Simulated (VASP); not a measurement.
Crystal: NbH2.

```
CELL_PARAMETERS angstrom
0.00000 2.28150 2.28150
2.28150 0.00000 2.28150
2.28150 2.28150 0.00000
ATOMIC_POSITIONS crystal
Nb 0.88750 0.03750 0.03750
H 0.36250 0.21250 0.21250
H 0.75000 0.75000 0.75000
```

This cell differs from its parent crystal: shortest bond scaled by 0.7.

Base run:

```yaml
Program: VASP 6.6.1
Functional: r2SCAN
Potentials_or_basis: VASP PAW PBE potentials, release 64 (Nb_sv, H)
Cutoff: 440 eV
k_mesh: 11 × 11 × 11
Occupations: fermi-dirac, width 0.05 eV
Spin: no spin polarisation
```

Its results: band gap on the k mesh zero (an odd number of electrons rules out a gap without spin polarisation); pressure 24.0 GPa; largest force 11.652 eV/Å.

Question: The run is repeated on the same cell with these changes: cutoff from 440 eV to 550 eV; further incar settings from ALGO = Normal; EDIFF = 1e-08; NBANDS = 14 to ALGO = Normal; EDIFF = 1e-06; NBANDS = 14. What comes out?

Answer: Band gap on the k mesh zero (an odd number of electrons rules out a gap without spin polarisation); pressure 24.6 GPa; largest force 11.614 eV/Å.

Caveats: the cell stands under pressure; the PAW data sets were made with another functional, which shifts forces and pressure a little.

Cost: of two timed runs behind this (inputs of 3 atoms), the shorter took 69 s of wall time and the longer 2.2 min, on one MPI rank of Intel Xeon 6975P-C (Granite Rapids). Among them: r2SCAN single point, 2.2 min. Launch command: `mpirun -np 1 vasp_std > vasp.out`. The hosts were shared with other jobs, which can slow a run.
